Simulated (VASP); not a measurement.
A run of VASP 6.6.1:

File INCAR:

```
  ALGO = Fast
  EDIFF = 1E-7
  ENCUT = 520
  GGA = PE
  ISIF = 2
  ISMEAR = 0
  IVDW = 12
  LASPH = T
  LCHARG = F
  LREAL = F
  LWAVE = F
  NBANDS = 13
  NELM = 100
  PREC = Accurate
  SIGMA = 0.15
```

File KPOINTS:

```
k-points
0
Gamma
  24 24 24
```

The input POSCAR:

```
Sn
1.0
   -1.8245828039      1.8247982435      2.0807911174
    1.8245828039     -1.8247982435      2.0807911174
    1.8245828039      1.8247982435     -2.0807911174
Sn
1
Direct
    0.0000000000      0.0000000000      0.0000000000
```

Potentials or basis: VASP PAW PBE potentials, release 64 (Sn_d).

The run is started by

```sh
$ cat potpaw_PBE.64/Sn_d/POTCAR > POTCAR
$ mpirun -np 1 vasp_std > vasp.out
```

Hardware: 1 thread of Intel(R) Xeon(R) 6975P-C (Granite Rapids), with other jobs on the host.

Problem. Estimate the wall time of this run.

Solution. Run time: 6.6 min on 1 thread of Intel(R) Xeon(R) 6975P-C (Granite Rapids), on a shared host, peak memory 0.72 GiB. Counts: scf iterations 14, k points 1963.
